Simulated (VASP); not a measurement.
Input of a VASP 6.6.1 run:

INCAR

```
  PREC = Accurate
  ENCUT = 600
  EDIFF = 1E-6
  ISMEAR = 0
  SIGMA = 0.1
  LREAL = F
  LASPH = T
  NELM = 100
  ALGO = Fast
  ISIF = 3
  LWAVE = F
  LCHARG = F
  GGA = PS
  IBRION = 2
  NSW = 65
  EDIFFG = -0.01
```

File KPOINTS:

```
Automatic mesh
0
Gamma
  21 21 5
```

POSCAR

```
Mn
1.0
    2.4516549690      0.0000000000      0.0000000000
   -1.2258274845      2.1231954845      0.0000000000
    0.0000000000      0.0000000000      7.9297089889
Mn
4
Direct
    0.0000000000      0.0000000000      0.0000000000
    0.3333333333      0.6666666667      0.2500000000
    0.0000000000      0.0000000000      0.5000000000
    0.6666666667      0.3333333333      0.7500000000
```

Potentials or basis: VASP PAW PBE potentials, release 64 (Mn_pv).

Command:

```sh
$ cat potpaw_PBE.64/Mn_pv/POTCAR > POTCAR
$ mpirun -np 1 vasp_std > vasp.out
```

(1) Estimate the band gap on the k mesh.

(2) Estimate the relaxed cell.

Answers

(1) zero (band 26 reaches 12.18 eV, above the bottom of band 27 at 9.95 eV).

(2) a = 2.454 Å, b = 2.454 Å, c = 7.913 Å, α = 90.00°, β = 90.00°, γ = 120.00°.

Caveat: the run has no spin polarisation.

Time and hardware: the PBEsol cell relaxation behind this (4 atoms in its input) took 12 min of wall time on one MPI rank of Intel Xeon Platinum 8259CL (Skylake/Cascade Lake). The host was shared with other jobs, which can slow a run.
